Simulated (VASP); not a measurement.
## Ni: single point with r2SCAN

Ni:

```
CELL_PARAMETERS angstrom
0.00000 3.51710 3.51710
1.75855 0.00000 1.75855
1.75855 1.75855 0.00000
ATOMIC_POSITIONS crystal
Ni 0.00000 0.00000 0.00000
Ni 0.50000 0.00000 0.00000
```

```
Program                : VASP 6.6.1
Task                   : single point
Functional             : r2SCAN
Potentials or basis    : VASP PAW PBE potentials, release 64 (Ni)
Cutoff                 : 660 eV
k mesh                 : 7 × 14 × 14
Occupations            : fermi-dirac, width 0.1 eV
Spin                   : no spin polarisation
Dipole correction      : no
Further INCAR settings : ALGO = Normal; EDIFF = 1e-06; NBANDS = 17
```

- Pressure: -8.5 GPa
- Band gap on the k mesh: zero (bands 10 and 11 overlap by 0.86 eV)

Levels at points of the mesh, in eV from the Fermi level:
```
           k point  band 6  band 7  band 8  band 9  band 10  band 11  band 12  band 13  band 14  band 15
(0.00, 0.00, 0.00)   -1.88   -1.88   -0.84   -0.84    -0.15    -0.04    -0.04     6.36    23.26    24.76
(0.00, 0.50, 0.00)   -0.15   -0.11   -0.04   -0.04     0.18     0.18     2.73     6.36     9.90    15.79
```

Wall time 7.1 min on 1 thread of Oxide Virtual Turin-like Processor (shared host), peak memory 0.18 GiB.

Caveat: the cell stands under tension; the PAW data sets were made with another functional, which shifts forces and pressure a little; the run has no spin polarisation. Spin polarisation is off, so any magnetic state and its effect on volume and gap are missing.
